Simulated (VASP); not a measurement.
Input of a VASP 6.6.1 run:

INCAR

```
PREC = Accurate
ENCUT = 500
EDIFF = 1E-6
ISMEAR = 0
SIGMA = 0.1
LREAL = F
LASPH = T
NELM = 120
ALGO = Normal
ISIF = 2
LWAVE = F
LCHARG = F
GGA = PS
NBANDS = 10
GGA_COMPAT = F
```

The input KPOINTS:

```
Automatic mesh
0
Gamma
  12 12 12
```

POSCAR

```
Rb
1.0
    4.5550698096      0.0000000000      0.0000000000
    0.0000000000      4.5550698096      0.0000000000
    0.0000000000      0.0000000000      4.5550698096
Rb
1
Direct
    0.0000000000      0.0000000000      0.0000000000
```

Potentials or basis: VASP PAW PBE potentials, release 64 (Rb_sv).

The run is started by

```sh
$ cat potpaw_PBE.64/Rb_sv/POTCAR > POTCAR
$ mpirun -np 1 vasp_std > vasp.out
```

Q: What does it give for the pressure?

A: 0.0 GPa.

Q: Predict the band gap on the k mesh.

A: Zero (an odd number of electrons rules out a gap without spin polarisation).

Caveat: the PAW data sets were made with another functional, which shifts forces and pressure a little.

Cost: the PBEsol single point behind this needed 38 s of wall time on one MPI rank of Intel Xeon (Emerald Rapids). The host was shared with other jobs.
